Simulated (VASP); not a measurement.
A run of VASP 6.6.1 is set up as follows.

INCAR

```
SYSTEM = HfB
  ALGO = Normal
  EDIFF = 1E-6
  ENCUT = 520
  GGA = PE
  ISIF = 2
  ISMEAR = 0
  LASPH = .True.
  LCHARG = .False.
  LREAL = .False.
  LWAVE = .False.
  NBANDS = 21
  NELM = 100
  PREC = Accurate
  SIGMA = 0.1
```

Contents of KPOINTS:

```
k-points
0
Gamma
  12 12 10
  0 0 0
```

File POSCAR:

```
HfB
1.0
    2.4168983057      2.4168983057      0.0000000000
   -2.4168983057      2.4168983057      0.0000000000
    0.3076209327      0.3076209327      4.8337966114
Hf B
2 2
Direct
    0.5000000000      0.5000000000      0.0000000000
    0.0000000000      0.0000000000      0.5000000000
    0.0000000000      0.0000000000      0.0000000000
    0.5000000000      0.5000000000      0.5000000000
```

Potentials or basis: VASP PAW PBE potentials, release 64 (Hf_pv, B).

Command:

```console
$ cat potpaw_PBE.64/Hf_pv/POTCAR potpaw_PBE.64/B/POTCAR > POTCAR
$ mpirun -np 1 vasp_std > vasp.out
```

Question: Estimate the band gap on the k mesh.

Answer: Zero (band 13 reaches 6.28 eV, above the bottom of band 14 at 3.08 eV).

Question: What does it give for the pressure?

Answer: 0.1 GPa.

Stress tensor (GPa, compression positive):
```
 0.21 -0.68 -3.42
-0.68  0.21 -3.42
-3.42 -3.42 -0.11
```

Caveat: the cell differs from its parent crystal (shear of c along a, cell held: +9.0 %); spin-orbit coupling is left out, which moves the levels of the heavy elements.

Time and hardware: the PBE single point behind this (4 atoms in its input) took 2.9 min of wall time on one MPI rank of Intel Xeon 6975P-C (Granite Rapids). The host was shared, so the time is rough.
